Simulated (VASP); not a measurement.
RuBr2, 3 atoms in the cell. The cell holds a slab with vacuum, 3 atoms: a = 3.778 Å, b = 3.778 Å, c = 30.200 Å, α = 90.00°, β = 90.00°, γ = 120.00°. 

```yaml
Program: VASP 6.6.1
Task: relaxation of cell and atoms
Functional: LDA
Potentials_or_basis: VASP PAW LDA potentials, release 64 (Ru_pv, Br)
Cutoff: 600 eV
k_mesh: 12 × 12 × 1
Occupations: fermi-dirac, width 0.02 eV
Spin: no spin polarisation
Dipole_correction: yes
Further_INCAR_settings: ALGO = Normal; EDIFF = 1e-06; IBRION = 2; EDIFFG = -0.005; NSW = 80; ISIF = 3
```

Potentials or basis: VASP PAW LDA potentials, release 64 (Ru_pv, Br).

The run is started by

```console
$ cat potpaw_LDA.64/Ru_pv/POTCAR potpaw_LDA.64/Br/POTCAR > POTCAR
$ mpirun -np 1 vasp_std > vasp.out
```

Hardware: 1 thread of Intel(R) Xeon(R) 6975P-C (Granite Rapids) (shared host).

Question: How long does it take, and how much memory?

Answer: Wall time 9.6 min on 1 thread of Intel(R) Xeon(R) 6975P-C (Granite Rapids) (shared host), peak memory 0.5 GiB. Counts: scf iterations 105, k points 19, ion steps 12.
